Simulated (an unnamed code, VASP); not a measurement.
Ti8H in VASP and in the unnamed code

The input INCAR:

```
SYSTEM = Ti8H
PREC     = Accurate       ! precision mode
ENCUT    = 600            ! plane-wave cutoff, eV
EDIFF    = 1E-7           ! SCF threshold, eV
ISMEAR   = 0              ! smearing method
SIGMA    = 0.1            ! smearing width, eV
LREAL    = .FALSE.        ! projectors in reciprocal space
LASPH    = .TRUE.         ! aspherical terms in the spheres
NELM     = 60             ! most SCF steps
ALGO     = Fast           ! electronic algorithm
ISIF     = 3              ! what is computed and relaxed
LWAVE    = .FALSE.        ! write WAVECAR
LCHARG   = .FALSE.        ! write CHGCAR
GGA      = PE             ! functional
IBRION   = 2              ! ionic algorithm
NSW      = 90             ! ionic steps
EDIFFG   = -0.025         ! ionic threshold
```

The input KPOINTS:

```
regular mesh
0
G
  6 6 6
  0 0 0
```

POSCAR

```
Ti8H
1.0
    0.0000000000      4.1263577139      4.1263577139
    4.1263577139      0.0000000000      4.1263577139
    4.1263577139      4.1263577139      0.0000000000
Ti H
8 1
Direct
    0.0000000000      0.0000000000      0.0000000000
   -0.0056786068     -0.0056786068      0.5056786068
   -0.0056786068      0.5056786068     -0.0056786068
   -0.0056786068      0.5056786068      0.5056786068
    0.5056786068     -0.0056786068     -0.0056786068
    0.5056786068     -0.0056786068      0.5056786068
    0.5056786068      0.5056786068     -0.0056786068
    0.5000000000      0.5000000000      0.5000000000
    0.2500000000      0.2500000000      0.2500000000
```

Input for the unnamed code:

```yaml
crystal:
  lattice:
    - [0.0, 4.1263577139, 4.1263577139]
    - [4.1263577139, 0.0, 4.1263577139]
    - [4.1263577139, 4.1263577139, 0.0]
  atoms:
    - { symbol: Ti, position: [0.0, 0.0, 0.0] }
    - { symbol: Ti, position: [-0.0056786068, -0.0056786068, 0.5056786068] }
    - { symbol: Ti, position: [-0.0056786068, 0.5056786068, -0.0056786068] }
    - { symbol: Ti, position: [-0.0056786068, 0.5056786068, 0.5056786068] }
    - { symbol: Ti, position: [0.5056786068, -0.0056786068, -0.0056786068] }
    - { symbol: Ti, position: [0.5056786068, -0.0056786068, 0.5056786068] }
    - { symbol: Ti, position: [0.5056786068, 0.5056786068, -0.0056786068] }
    - { symbol: Ti, position: [0.5, 0.5, 0.5] }
    - { symbol: H, position: [0.25, 0.25, 0.25] }
basis:
  ecutwfc: 420
kpoints:
  mp_grid: { grid: [6, 6, 6] }
hamiltonian:
  xc: pbe
scf:
  occupations: { method: gaussian, width: 0.1 }
output:
  forces: true
  stress: true
  eigenvalues: true
relax:
  adjacent_minimum: "off"
  f_tol: 0.025
  max_steps: 70
  cell: { stress_tol: 0.12 }
```

Alike in both runs: task relaxation of cell and atoms; functional PBE; k mesh 6 × 6 × 6; occupations gaussian, width 0.1 eV; no spin polarisation.

|  | VASP | unnamed code |
| --- | --- | --- |
| version | VASP 6.6.1 | unnamed code |
| potentials or method | VASP PAW PBE potentials, release 64 (Ti_sv, H) | scalar-relativistic, plane waves, PAW |
| plane-wave cutoff (eV) | 600 | 420 |
| valence electrons in the cell | 97 | 97 |

|  | VASP | unnamed code | unnamed code less VASP |
| --- | --- | --- | --- |
| gap on the k mesh at the Fermi level, each at its own relaxed structure (eV) | none | none | - |
| relaxed volume (Å³/atom) | 15.55 | 15.60 | +0.055 |
| relaxed length of the cell vector where the two differ most in proportion (Å) | 5.828 | 5.834 | +0.0069 |

A gap of «none» marks a metal or a gap that the smearing closes.

How long it took:

- unnamed code: 17 s of wall time on 2 threads of an Arm Neoverse V2, started by `dft run input.yaml --threads 2 --pin off --max-ram 5120MiB --backend cpu --events-out ev --progress --plain --runs-dir out`.

Each run was timed once on a host shared with other jobs, which can slow it. The unnamed code's time covers its whole relaxation, of 4 steps. The unnamed code was a development build. These times show the scale of the cost.
